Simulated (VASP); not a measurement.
# SnSe (Fm-3m) in VASP: further runs

Runs on SnSe. Level: LDA. Tasks: single point, relaxation of cell and atoms.

All numbers are computed with VASP 6.6.1; they aren't measurements. Logs are shortened: lines on timing, memory, paths and dates and some standing lists are left out, and cuts for length are marked.

### 1 The cell of the first run

Symmetry: Fm-3m, No. 225, cubic system. The conventional cell has a = 5.881 Å, b = 5.881 Å, c = 5.881 Å, α = 90.00°, β = 90.00°, γ = 90.00°. Within 3.9 Å of Sn (site symmetry m-3m) lie 6 Se at 2.94 Å. Se (site symmetry m-3m) has 6 Sn at 2.94 Å within 3.9 Å.

### 2 Single point, LDA

INCAR

```
SYSTEM = SnSe
PREC = Accurate
ENCUT = 500
EDIFF = 1E-6
ISMEAR = 0
SIGMA = 0.02
LREAL = .FALSE.
LASPH = .TRUE.
NELM = 120
ALGO = Normal
ISIF = 2
LWAVE = .FALSE.
LCHARG = .TRUE.
GGA = CA
LELF = .TRUE.
LVHAR = .TRUE.
NBANDS = 17
GGA_COMPAT = .FALSE.
```

KPOINTS

```
regular mesh
0
G
  6 6 6
  0 0 0
```

POSCAR

```
SnSe
1.0
    0.0000000000      2.9404981059      2.9404981059
    2.9404981059      0.0000000000      2.9404981059
    2.9404981059      2.9404981059      0.0000000000
Sn Se
1 1
Direct
    0.0000000000      0.0000000000      0.0000000000
    0.5000000000      0.5000000000      0.5000000000
```

Potentials or basis: VASP PAW LDA potentials, release 64 (Sn_d, Se).

Command:

```bash
$ cat potpaw_LDA.64/Sn_d/POTCAR potpaw_LDA.64/Se/POTCAR > POTCAR
$ mpirun -np 1 vasp_std > vasp.out
```

OUTCAR:

```text
SYSTEM = SnSe
   PREC = Accurate
   ENCUT = 500
   EDIFF = 1E-6
   ISMEAR = 0
   LREAL = .FALSE.
   LASPH = .TRUE.
   NELM = 120
   ISIF = 2
   GGA = CA

 ion  position               nearest neighbor table
   1  0.000  0.000  0.000-   2 2.94   2 2.94   2 2.94   2 2.94   2 2.94   2 2.94
   2  0.500  0.500  0.500-   1 2.94   1 2.94   1 2.94   1 2.94   1 2.94   1 2.94

  LATTYP: Found a face centered cubic cell.
 ALAT       =     5.8809962118

  Lattice vectors:

 A1 = (   0.0000000000,   2.9404981059,   2.9404981059)
 A2 = (   2.9404981059,   0.0000000000,   2.9404981059)
 A3 = (   2.9404981059,   2.9404981059,   0.0000000000)

Analysis of symmetry for initial positions (statically):
=====================================================================
 Subroutine PRICEL returns:
 Original cell was already a primitive cell.

 Routine SETGRP: Setting up the symmetry group for a
 face centered cubic supercell.

 Subroutine GETGRP returns: Found 48 space group operations
 (whereof 48 operations were pure point group operations)
 out of a pool of 48 trial point group operations.

The static configuration has the point symmetry O_h .

Analysis of symmetry for dynamics (positions and initial velocities):
=====================================================================
 Subroutine PRICEL returns:
 Original cell was already a primitive cell.

 Routine SETGRP: Setting up the symmetry group for a
 face centered cubic supercell.

 Subroutine GETGRP returns: Found 48 space group operations
 (whereof 48 operations were pure point group operations)
 out of a pool of 48 trial point group operations.

The dynamic configuration has the point symmetry O_h .

 Subroutine INISYM returns: Found 48 space group operations
 (whereof 48 operations are pure point group operations),
 and found     1 'primitive' translations

----------------------------------------------------------------------------------------

                                     Primitive cell

  volume of cell :      50.8502

  direct lattice vectors                    reciprocal lattice vectors
     0.000000000  2.940498106  2.940498106    -0.170039219  0.170039219  0.170039219
     2.940498106  0.000000000  2.940498106     0.170039219 -0.170039219  0.170039219
     2.940498106  2.940498106  0.000000000     0.170039219  0.170039219 -0.170039219

  length of vectors
     4.158492301  4.158492301  4.158492301     0.294516566  0.294516566  0.294516566

  position of ions in fractional coordinates (direct lattice)
     0.000000000  0.000000000  0.000000000
     0.500000000  0.500000000  0.500000000

  ion indices of the primitive-cell ions
   primitive index   ion index
                 1           1
                 2           2

----------------------------------------------------------------------------------------

 KPOINTS: regular mesh

Automatic generation of k-mesh.
 Grid dimensions read from file:
 generate k-points for:    6    6    6

 Generating k-lattice:

  Cartesian coordinates                     Fractional coordinates (reciprocal lattice)
    -0.028339870  0.028339870  0.028339870     0.166666667  0.000000000  0.000000000
     0.028339870 -0.028339870  0.028339870     0.000000000  0.166666667  0.000000000
     0.028339870  0.028339870 -0.028339870     0.000000000  0.000000000  0.166666667

  Length of vectors
     0.049086094  0.049086094  0.049086094

  Shift w.r.t. Gamma in fractional coordinates (k-lattice)
     0.000000000  0.000000000  0.000000000

 Subroutine IBZKPT returns following result:
 ===========================================

 Found     16 irreducible k-points:

 Following reciprocal coordinates:
            Coordinates               Weight
  0.000000  0.000000  0.000000      1.000000
  0.166667  0.000000  0.000000      8.000000
  0.333333  0.000000  0.000000      8.000000
  0.500000  0.000000  0.000000      4.000000
  0.166667  0.166667  0.000000      6.000000
  0.333333  0.166667  0.000000     24.000000
[... 8 lines left out ...]
 -0.333333  0.333333  0.166667     24.000000
 -0.333333  0.500000  0.166667     12.000000
   k-points           NKPTS =     16   k-points in BZ     NKDIM =     16   number of bands    NBANDS=     17
   number of dos      NEDOS =    301   number of ions     NIONS =      2
   total plane-waves  NPLWV =  27000
   dimension x,y,z NGX =    30 NGY =   30 NGZ =   30
   dimension x,y,z NGXF=    60 NGYF=   60 NGZF=   60
   ions per type =               1   1
   NGX,Y,Z   is equivalent  to a cutoff of  11.99, 11.99, 11.99 a.u.
   NGXF,Y,Z  is equivalent  to a cutoff of  23.99, 23.99, 23.99 a.u.
 SYSTEM =  SnSe
   PREC   = accura    normal or accurate (medium, high low for compatibility)
   ISTART =      0    job   : 0-new  1-cont  2-samecut
   ICHARG =      2    charge: 1-file 2-atom 10-const
   ISPIN  =      1    spin polarized calculation?
   LNONCOLLINEAR =      F non collinear calculations
   LSORBIT =      F    spin-orbit coupling
   LASPH  =      T    aspherical Exc in radial PAW
   ENCUT  =  500.0 eV  36.75 Ry    6.06 a.u.   7.58  7.58  7.58*2*pi/ulx,y,z
   NELM   =    120;   NELMIN=  2; NELMDL= -5     # of ELM steps
   EDIFF  = 0.1E-05   stopping-criterion for ELM
   LREAL  =      F    real-space projection
   EDIFFG = 0.1E-04   stopping-criterion for IOM
   NSW    =      0    number of steps for IOM
   IBRION =     -1    ionic relax: 0-MD 1-quasi-New 2-CG
   NFREE  =      0    steps in history (QN), initial steepest desc. (CG)
   ISIF   =      2    stress and relaxation
   ISYM   =      2    0-nonsym 1-usesym 2-fastsym
   POTIM  = 0.5000    time-step for ionic-motion
   TEBEG  =    0.0;   TEEND  =   0.0 temperature during run
   PSTRESS=    0.0 pullay stress
   NELECT =      20.0000    total number of electrons
   NUPDOWN=      -1.0000    fix difference up-down
   EMIN   =  10.00;   EMAX   =-10.00  energy-range for DOS
   EFERMI =   0.00;   METHOD = LEGACY
   ISMEAR =     0;   SIGMA  =   0.02  broadening in eV -4-tet -1-fermi 0-gaus
   EFERMI_NEDOS =   21; number of points for ismear=-14 and -15
   IALGO  =     38    algorithm
   IMIX   =      4    mixing-type and parameters
     AMIX     =   0.40;   BMIX     =  1.00
     AMIX_MAG =   1.60;   BMIX_MAG =  1.00
  volume/ion in A,a.u.               =      25.43       171.58
  Fermi-wavevector in a.u.,A,eV,Ry     =   1.199464  2.266659 19.574895  1.438714
  Thomas-Fermi vector in A             =   2.335326
   LORBIT       =      0    0 simple, 1 ext, 2 COOP (PROOUT), +10 PAW based schemes
   GGA     = CA    functional components
   LHFCALC =     F    Hartree Fock is set to
   AEXX    =    0.0000 exact exchange contribution
   IVDW    =     0    specifies the selected vdW correction
   LEPSILON=     F    determine dielectric tensor
   LRPA    =     F    only Hartree local field effects (RPA)
 non-spin polarized calculation
 Gauss-broadening in eV      SIGMA  =   0.02
  energy-cutoff  :      500.00
  volume of cell :       50.85
 maximum number of plane-waves:      1308
   NGX = 15   NGY = 15   NGZ = 15

 number of electron      20.0000013 magnetization

 Free energy of the ion-electron system (eV)
  ---------------------------------------------------
  ext. energy  EPLUGINS =         0.00000000
  ---------------------------------------------------
  free energy    TOTEN  =        -9.53541384 eV

  energy without entropy =       -9.53541384  energy(sigma->0) =       -9.53541384

 E-fermi :   6.2538     XC(G=0): -10.2000

 val. band max:        6.0896882340   @ k =   0.5000   0.0000   0.0000
 cond. band min:       7.0288536312   @ k =   0.5000   0.0000   0.0000
 fundamental gap:      0.9391653972
 Fermi energy:         6.2537555458

 k-point     1 :       0.0000    0.0000    0.0000
  band No.  band energies     occupation
      1     -15.2689      2.00000
      2     -15.2689      2.00000
      3     -15.2631      2.00000
      4     -15.2631      2.00000
      5     -15.2631      2.00000
      6      -8.1401      2.00000
[... 9 lines left out ...]
     16      12.0204      0.00000
     17      14.2612      0.00000

 k-point     2 :       0.1667    0.0000    0.0000
  band No.  band energies     occupation
      1     -15.2712      2.00000
      2     -15.2712      2.00000
      3     -15.2623      2.00000
      4     -15.2593      2.00000
      5     -15.2593      2.00000
      6      -7.9222      2.00000
[... 9 lines left out ...]
     16      12.6894      0.00000
     17      16.3178      0.00000

 k-point     3 :       0.3333    0.0000    0.0000
  band No.  band energies     occupation
      1     -15.2768      2.00000
      2     -15.2768      2.00000
      3     -15.2609      2.00000
      4     -15.2506      2.00000
      5     -15.2506      2.00000
      6      -7.3901      2.00000
[... 9 lines left out ...]
     16      14.4009      0.00000
     17      18.4713      0.00000

 k-point     4 :       0.5000    0.0000    0.0000
  band No.  band energies     occupation
      1     -15.2796      2.00000
      2     -15.2796      2.00000
      3     -15.2602      2.00000
      4     -15.2462      2.00000
      5     -15.2462      2.00000
      6      -7.0434      2.00000
[... 9 lines left out ...]
     16      16.5471      0.00000
     17      16.5874      0.00000

 k-point     5 :       0.1667    0.1667    0.0000
  band No.  band energies     occupation
      1     -15.2767      2.00000
      2     -15.2663      2.00000
      3     -15.2654      2.00000
      4     -15.2572      2.00000
      5     -15.2572      2.00000
      6      -7.8484      2.00000
[... 9 lines left out ...]
     16      13.8511      0.00000
     17      14.8944      0.00000

 k-point     6 :       0.3333    0.1667    0.0000
  band No.  band energies     occupation
      1     -15.2842      2.00000
      2     -15.2685      2.00000
      3     -15.2646      2.00000
      4     -15.2519      2.00000
      5     -15.2492      2.00000
      6      -7.4144      2.00000
[... 9 lines left out ...]
     16      15.3715      0.00000
     17      17.1294      0.00000

 k-point     7 :       0.5000    0.1667    0.0000
  band No.  band energies     occupation
      1     -15.2865      2.00000
      2     -15.2738      2.00000
      3     -15.2594      2.00000
      4     -15.2494      2.00000
      5     -15.2449      2.00000
      6      -6.9676      2.00000
[... 9 lines left out ...]
     16      16.7342      0.00000
     17      17.1792      0.00000

 k-point     8 :      -0.3333    0.1667    0.0000
  band No.  band energies     occupation
      1     -15.2815      2.00000
      2     -15.2764      2.00000
      3     -15.2579      2.00000
      4     -15.2493      2.00000
      5     -15.2493      2.00000
      6      -7.0849      2.00000
[... 9 lines left out ...]
     16      15.8137      0.00000
     17      17.5266      0.00000

 k-point     9 :      -0.1667    0.1667    0.0000
  band No.  band energies     occupation
      1     -15.2749      2.00000
      2     -15.2738      2.00000
      3     -15.2613      2.00000
      4     -15.2567      2.00000
      5     -15.2524      2.00000
      6      -7.5934      2.00000
[... 9 lines left out ...]
     16      14.9458      0.00000
     17      15.7291      0.00000

 k-point    10 :       0.3333    0.3333    0.0000
  band No.  band energies     occupation
      1     -15.2981      2.00000
      2     -15.2701      2.00000
      3     -15.2611      2.00000
      4     -15.2451      2.00000
      5     -15.2451      2.00000
      6      -7.1382      2.00000
[... 9 lines left out ...]
     16      17.2363      0.00000
     17      17.3734      0.00000

 k-point    11 :       0.5000    0.3333    0.0000
  band No.  band energies     occupation
      1     -15.3028      2.00000
      2     -15.2677      2.00000
      3     -15.2631      2.00000
      4     -15.2433      2.00000
      5     -15.2414      2.00000
      6      -6.7939      2.00000
[... 9 lines left out ...]
     16      17.5133      0.00000
     17      17.9482      0.00000

 k-point    12 :      -0.3333    0.3333    0.0000
  band No.  band energies     occupation
      1     -15.2940      2.00000
      2     -15.2697      2.00000
      3     -15.2583      2.00000
      4     -15.2492      2.00000
      5     -15.2445      2.00000
      6      -6.7645      2.00000
[... 9 lines left out ...]
     16      15.4506      0.00000
     17      18.1370      0.00000

 k-point    13 :       0.5000    0.5000    0.0000
  band No.  band energies     occupation
      1     -15.3117      2.00000
      2     -15.2725      2.00000
      3     -15.2585      2.00000
      4     -15.2388      2.00000
      5     -15.2388      2.00000
      6      -6.6938      2.00000
[... 9 lines left out ...]
     16      18.4592      0.00000
     17      19.0921      0.00000

 k-point    14 :       0.5000    0.3333    0.1667
  band No.  band energies     occupation
      1     -15.2913      2.00000
      2     -15.2689      2.00000
      3     -15.2628      2.00000
      4     -15.2482      2.00000
      5     -15.2454      2.00000
      6      -7.0049      2.00000
[... 9 lines left out ...]
     16      16.3416      0.00000
     17      16.9990      0.00000

 k-point    15 :      -0.3333    0.3333    0.1667
  band No.  band energies     occupation
      1     -15.2934      2.00000
      2     -15.2706      2.00000
      3     -15.2560      2.00000
      4     -15.2538      2.00000
      5     -15.2419      2.00000
      6      -6.7643      2.00000
[... 9 lines left out ...]
     16      17.8416      0.00000
     17      17.9094      0.00000

 k-point    16 :      -0.3333    0.5000    0.1667
  band No.  band energies     occupation
      1     -15.3024      2.00000
      2     -15.2649      2.00000
      3     -15.2643      2.00000
      4     -15.2475      2.00000
      5     -15.2388      2.00000
      6      -6.6698      2.00000
[... 9 lines left out ...]
     16      17.8039      0.00000
     17      19.1861      0.00000

------------------------ aborting loop because EDIFF is reached ----------------------------------------

  FORCE on cell =-STRESS in cart. coord.  units (eV):
  Direction    XX          YY          ZZ          XY          YZ          ZX
  --------------------------------------------------------------------------------------
  -------------------------------------------------------------------------------------
  Total        0.0419555      0.0419555      0.0419555      0.0000000      0.0000000      0.0000000
  in kB        1.3219261      1.3219261      1.3219261      0.0000000      0.0000000      0.0000000
  external PRESSURE =       1.3219261 kB  Pullay stress =       0.0000000 kB

 VOLUME and BASIS-vectors are now :
 -----------------------------------------------------------------------------
  energy-cutoff  :      500.00
  volume of cell :       50.85
      direct lattice vectors                 reciprocal lattice vectors
     0.000000000  2.940498106  2.940498106    -0.170039219  0.170039219  0.170039219
     2.940498106  0.000000000  2.940498106     0.170039219 -0.170039219  0.170039219
     2.940498106  2.940498106  0.000000000     0.170039219  0.170039219 -0.170039219

 POSITION                                       TOTAL-FORCE (eV/Angst)
 -----------------------------------------------------------------------------------
      0.00000      0.00000      0.00000        -0.000000     -0.000000      0.000000
      2.94050      2.94050      2.94050         0.000000      0.000000     -0.000000
 -----------------------------------------------------------------------------------
    total drift:                               -0.000000      0.000000      0.000000

  FREE ENERGIE OF THE ION-ELECTRON SYSTEM (eV)
  ---------------------------------------------------
  free  energy   TOTEN  =        -9.5354138423 eV

  energy  without entropy=       -9.5354138423  energy(sigma->0) =       -9.53541384
```

It took 13 s on 1 thread of Intel Xeon 8259CL, shared host; peak memory 0.15 GiB.

What came out:

```yaml
Free_energy: -9.5354 eV
Pressure: 0.1 GPa
Band_gap_on_the_k_mesh: 0.94 eV
```

Caveat: spin-orbit coupling is left out, which moves the levels of the heavy elements.

### 3 Single point, LDA

This run uses another cell than the first one, of 27.28 Å³/atom.

INCAR

```
SYSTEM = SnSe
  PREC = Accurate
  ENCUT = 500
  EDIFF = 1E-6
  ISMEAR = 0
  SIGMA = 0.1
  LREAL = .False.
  LASPH = .True.
  NELM = 120
  ALGO = Normal
  ISIF = 2
  LWAVE = .False.
  LCHARG = .True.
  LELF = .True.
  LVHAR = .True.
  NBANDS = 17
  GGA_COMPAT = .False.
```

KPOINTS

```
Automatic mesh
0
Gamma
  6 6 6
  0 0 0
```

POSCAR

```
SnSe
1.0
    0.0000000000      3.0104337100      3.0104337100
    3.0104337100      0.0000000000      3.0104337100
    3.0104337100      3.0104337100      0.0000000000
Sn Se
1 1
Direct
    0.0000000000      0.0000000000      0.0000000000
    0.5000000000      0.5000000000      0.5000000000
```

Potentials or basis: VASP PAW LDA potentials, release 64 (Sn_d, Se).

Command:

```bash
$ cat potpaw_LDA.64/Sn_d/POTCAR potpaw_LDA.64/Se/POTCAR > POTCAR
$ mpirun -np 1 vasp_std > vasp.out
```

It took 11 s on 1 thread of Intel Xeon 8259CL, shared host; peak memory 0.16 GiB.

The run converged. Its results:

| Quantity | Value |
| --- | --- |
| Free energy | -9.4927 eV |
| Pressure | -3.6 GPa |
| Band gap on the k mesh | 0.62 eV |

Levels at points of the mesh, in eV from the valence-band top:
```
           k point  band 7  band 8  band 9  band 10  band 11  band 12  band 13  band 14
(0.00, 0.00, 0.00)   -5.09   -2.08   -2.08    -2.08     4.31     4.31     4.31     5.96
(0.50, 0.00, 0.00)   -8.00   -1.82   -1.82     0.00     0.62     1.29     1.29     8.25
(0.50, 0.50, 0.00)   -6.01   -5.38   -3.53    -3.53     3.09     5.35     5.35     5.96
```

Caveat: the cell stands under tension; semilocal functionals underestimate gaps, and a narrow one can read as zero; spin-orbit coupling is left out, which moves the levels of the heavy elements. A k mesh can miss the band edges.

### 4 Relaxation of cell and atoms, LDA

This run uses another cell than the first one, of 27.28 Å³/atom.

INCAR

```
PREC = Accurate ; ENCUT = 500
EDIFF = 1E-7 ; ISMEAR = 0
SIGMA = 0.02 ; LREAL = F
LASPH = T ; NELM = 120
ALGO = Normal ; ISIF = 3
LWAVE = F ; LCHARG = F
GGA = CA ; IBRION = 2
NSW = 100 ; EDIFFG = -0.002
GGA_COMPAT = F ; NELMIN = 4
```

KPOINTS

```
regular mesh
0
Gamma
  6 6 6
```

POSCAR is that of step 3.

Command:

```bash
$ cat potpaw_LDA.64/Sn_d/POTCAR potpaw_LDA.64/Se/POTCAR > POTCAR
$ mpirun -np 1 vasp_std > vasp.out
```

Wall time 25 s (1 thread of Intel Xeon 8259CL, shared host); peak memory 0.17 GiB.

Results (log left out):

```yaml
Free_energy: -9.5362 eV
Relaxed_volume: 25.47 Å³/atom
Relaxed_cell: a = 4.161 Å, b = 4.161 Å, c = 4.161 Å, α = 60.00°, β = 60.00°, γ = 60.00°
Space_group_after_relaxing_to_0.1_Å: Fm-3m (No. 225)
Energy_gained_by_relaxing: 21.8 meV/atom
Ionic_steps: 3
Pressure_after_relaxing: 0.0 GPa
Band_gap_on_the_k_mesh: 0.93 eV
```

The path:
```tsv
step	energy change (eV)	largest force (eV/Å)	pressure (GPa)	volume (Å³)
1	0.0000	0.0000	-3.63	54.57
2	-0.0388	0.0000	1.42	49.83
3	-0.0435	0.0000	0.00	50.94
```

Final structure:
```xyz
2
Lattice="0.0000 2.9422 2.9422 2.9422 0.0000 2.9422 2.9422 2.9422 0.0000" Properties=species:S:1:pos:R:3 pbc="T T T"
Sn    0.0000    0.0000    0.0000
Se    2.9422    2.9422    2.9422
```

Levels at points of the mesh, in eV from the valence-band top:
| k point | band 6 | band 7 | band 8 | band 9 | band 10 | band 11 | band 12 | band 13 | band 14 |
| --- | --- | --- | --- | --- | --- | --- | --- | --- | --- |
| (0.00, 0.00, 0.00) | -14.22 | -4.81 | -2.23 | -2.23 | -2.23 | 4.62 | 4.62 | 4.62 | 5.93 |
| (0.50, 0.00, 0.00) | -13.13 | -8.33 | -1.95 | -1.95 | 0.00 | 0.93 | 1.29 | 1.29 | 8.49 |
| (0.50, 0.50, 0.00) | -12.78 | -5.98 | -5.82 | -3.82 | -3.82 | 2.90 | 5.78 | 5.78 | 6.46 |

Caveat: spin-orbit coupling is left out, which moves the levels of the heavy elements. A k mesh can miss the band edges.

### 5 The runs side by side

| task | cell | smearing | gap on the mesh (eV) | pressure (GPa) |
| --- | --- | --- | --- | --- |
| single point | a = 4.158 Å, angles 60.0°, 2 atoms | gaussian 0.02 eV | 0.94 | 0.1 |
| single point | a = 4.257 Å, angles 60.0°, 2 atoms | gaussian 0.1 eV | 0.62 | -3.6 |
| relaxation of cell and atoms | relaxed from a = 4.257 Å, angles 60.0°, 2 atoms | gaussian 0.02 eV | 0.93 | 0.0 |

Alike in all rows: level LDA; potentials or basis VASP PAW LDA potentials, release 64 (Sn_d, Se); no spin polarisation; k mesh 6 × 6 × 6; cutoff (eV) 500.

Caveats: spin-orbit coupling is left out, which moves the levels of the heavy elements; the cell stands under tension (at least some runs); semilocal functionals underestimate gaps, and a narrow one can read as zero (at least some runs).

Absolute energies hang on the potentials; compare differences alone.
